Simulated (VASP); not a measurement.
Runs of VASP 6.6.1 on Hg. The structure is that of space group Fm-3m (No. 225), or close to it. The cells are those of the table. 

| cell | gap on the mesh (eV) | pressure (GPa) |
| --- | --- | --- |
| a = 3.611 Å, angles 60.0°, 1 atom | 0.41 | -0.2 |
| a = 3.656 Å, angles 60.0°, 1 atom | 0.62 | (b) |
| a = 3.466 Å, angles 60.0°, 1 atom | none | 0.5 |
| a = 3.516 Å, angles 60.0°, 1 atom | none | (a) |

Alike in all rows: task single point; level PBE; potentials or basis VASP PAW PBE potentials, release 64 (Hg); no spin polarisation; k mesh 12 × 12 × 12; cutoff (eV) 500; smearing fermi-dirac 0.1 eV.

Task: Fill in the values left out.

Result: (a) 0.3; (b) -0.4.

Caveats: spin-orbit coupling is left out, which moves the levels of the heavy elements.

A k mesh can miss the band edges, and the runs leave out spin-orbit coupling on Hg.

A gap of «none» marks levels without a gap at the run's occupations.

Time and hardware: 4 timed runs behind this (PBE single point) took 17 to 18 s of wall time each, on one MPI rank of Intel Xeon Platinum 8259CL (Skylake/Cascade Lake). Launch command: `mpirun -np 1 vasp_std > vasp.out`. The hosts were shared with other jobs, which can slow a run.
